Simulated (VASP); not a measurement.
Write the native input for VASP 6.6.1 that does the following.

```yaml
Task: single point
Functional: LDA
Potentials_or_basis: VASP PAW LDA potentials, release 64 (Na_pv, Be, H)
Cutoff: 600 eV
k_mesh: 6 × 6 × 6
Occupations: gaussian, width 0.01 eV
Spin: no spin polarisation
Dipole_correction: no
Further_INCAR_settings: ALGO = Normal; EDIFF = 1e-06; NBANDS = 14
```

The structure of NaBeH3 lies in POSCAR:

```
NaBeH3
1.0
    3.2087159007      0.0000000000      0.0000000000
    0.0000000000      3.2087159007      0.0000000000
    0.0000000000      0.0000000000      3.2087159007
Na Be H
1 1 3
Direct
    0.5000000000      0.5000000000      0.5000000000
    0.0000000000      0.0000000000      0.0000000000
    0.5000000000      0.0000000000      0.0000000000
    0.0000000000      0.5000000000      0.0000000000
    0.0000000000      0.0000000000      0.5000000000
```

The input as run:

INCAR

```
SYSTEM = NaBeH3
  PREC = Accurate
  ENCUT = 600
  EDIFF = 1E-6
  ISMEAR = 0
  SIGMA = 0.01
  LREAL = .FALSE.
  LASPH = .TRUE.
  NELM = 120
  ALGO = Normal
  ISIF = 2
  LWAVE = .FALSE.
  LCHARG = .FALSE.
  GGA = CA
  NBANDS = 14
  GGA_COMPAT = .FALSE.
```

KPOINTS

```
regular mesh
0
G
  6 6 6
  0 0 0
```

Potentials or basis: VASP PAW LDA potentials, release 64 (Na_pv, Be, H).

Run with:

```sh
$ cat potpaw_LDA.64/Na_pv/POTCAR potpaw_LDA.64/Be/POTCAR potpaw_LDA.64/H/POTCAR > POTCAR
$ mpirun -np 1 vasp_std > vasp.out
```

Results of the run:

* Pressure: 5.2 GPa
* Band gap on the k mesh: 0.98 eV (least direct gap 3.77 eV)

Caveat: the cell stands under pressure.

Run time: 24 s on 1 thread of Intel Xeon 8481C, with other jobs on the host, peak memory 0.14 GiB.
